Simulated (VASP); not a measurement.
Wanted: the native input for a VASP 6.6.1 run.

```yaml
Task: single point
Functional: LDA
Potentials_or_basis: VASP PAW LDA potentials, release 64 (Zn, Se)
Cutoff: 500 eV
k_mesh: 8 × 8 × 8
Occupations: gaussian, width 0.02 eV
Spin: no spin polarisation
Dipole_correction: no
Further_INCAR_settings: ALGO = Normal; EDIFF = 1e-06; NBANDS = 16
```

The structure of ZnSe lies in POSCAR:

```
ZnSe
1.0
    0.0000000000      2.7837680091      2.7837680091
    2.7837680091      0.0000000000      2.7837680091
    2.7837680091      2.7837680091      0.0000000000
Zn Se
1 1
Direct
    0.0000000000      0.0000000000      0.0000000000
    0.2500000000      0.2500000000      0.2500000000
```

One way to write it, as run:

INCAR

```
SYSTEM = ZnSe
PREC     = Accurate       ! precision mode
ENCUT    = 500            ! plane-wave cutoff, eV
EDIFF    = 1E-6           ! SCF threshold, eV
ISMEAR   = 0              ! smearing method
SIGMA    = 0.02           ! smearing width, eV
LREAL    = .FALSE.        ! projectors in reciprocal space
LASPH    = .TRUE.         ! aspherical terms in the spheres
NELM     = 120            ! most SCF steps
ALGO     = Normal         ! electronic algorithm
ISIF     = 2              ! what is computed and relaxed
LWAVE    = .FALSE.        ! write WAVECAR
LCHARG   = .TRUE.         ! write CHGCAR
GGA      = CA             ! functional
LELF     = .TRUE.         ! ELF
LVHAR    = .TRUE.       
NBANDS   = 16             ! bands
GGA_COMPAT= .FALSE.
```

KPOINTS

```
Automatic mesh
0
G
  8 8 8
  0 0 0
```

Potentials or basis: VASP PAW LDA potentials, release 64 (Zn, Se).

Run with:

```sh
$ cat potpaw_LDA.64/Zn/POTCAR potpaw_LDA.64/Se/POTCAR > POTCAR
$ mpirun -np 1 vasp_std > vasp.out
```

Results of the run:

```json
{
  "Pressure": "0.4 GPa",
  "Band gap on the k mesh": "1.29 eV"
}
```

Wall time 18 s on 1 thread of Intel Xeon 8481C, with other jobs on the host, peak memory 0.15 GiB.
